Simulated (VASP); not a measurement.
Here is a VASP 6.6.1 calculation.

The input INCAR:

```
PREC     = Accurate       # precision mode
ENCUT    = 600            # plane-wave cutoff, eV
EDIFF    = 1E-6           # SCF threshold, eV
ISMEAR   = 0              # smearing method
SIGMA    = 0.15           # smearing width, eV
LREAL    = F              # projectors in reciprocal space
LASPH    = T              # aspherical terms in the spheres
NELM     = 120            # most SCF steps
ALGO     = Normal         # electronic algorithm
ISIF     = 2              # what is computed and relaxed
LWAVE    = F              # write WAVECAR
LCHARG   = F              # write CHGCAR
GGA      = PE             # functional
NBANDS   = 84             # bands
GGA_COMPAT= F
```

Contents of KPOINTS:

```
Automatic mesh
0
Gamma
  3 3 1
```

File POSCAR:

```
ZrPb2O5
1.0
    2.0630985310     -5.9227367559      0.0000000000
    2.0630985310      5.9227367559      0.0000000000
    0.0000000000      0.0000000000     11.2708214748
Zr Pb O
2 4 10
Direct
    0.1732843330      0.8267156670      0.2500000000
    0.8267156670      0.1732843330      0.7500000000
    0.8663464744      0.1336535256      0.0688345459
    0.8663464744      0.1336535256      0.4311654541
    0.1336535256      0.8663464744      0.9311654541
    0.1336535256      0.8663464744      0.5688345459
    0.0534106401      0.9465893599      0.1175125823
    0.0534106401      0.9465893599      0.3824874177
    0.2955665544      0.7044334456      0.4034975135
    0.2955665544      0.7044334456      0.0965024865
    0.9465893599      0.0534106401      0.8824874177
    0.9465893599      0.0534106401      0.6175125823
    0.7044334456      0.2955665544      0.9034975135
    0.7044334456      0.2955665544      0.5965024865
    0.2840474955      0.7159525045      0.7500000000
    0.7159525045      0.2840474955      0.2500000000
```

Potentials or basis: VASP PAW PBE potentials, release 64 (Zr_sv, Pb_d, O).

Launch:

```console
$ cat potpaw_PBE.64/Zr_sv/POTCAR potpaw_PBE.64/Pb_d/POTCAR potpaw_PBE.64/O/POTCAR > POTCAR
$ mpirun -np 1 vasp_std > vasp.out
```

Question: What does it give for the band gap on the k mesh?

Answer: Zero (bands 70 and 71 overlap by 0.58 eV).

Question: Estimate the pressure.

Answer: 0.0 GPa.

Stress tensor (GPa, compression positive):
```
-0.19  0.00  0.00
 0.00  0.11  0.00
 0.00  0.00  0.06
```

Caveat: the k points lie up to 0.56 Å⁻¹ apart, too coarse for converged energies and pressures of a metal; spin-orbit coupling is left out, which moves the levels of the heavy elements.

The PBE single point behind this (16 atoms in its input) took 5.6 min on one MPI rank of Intel Xeon 8481C. The host was shared with other jobs, which can slow a run.
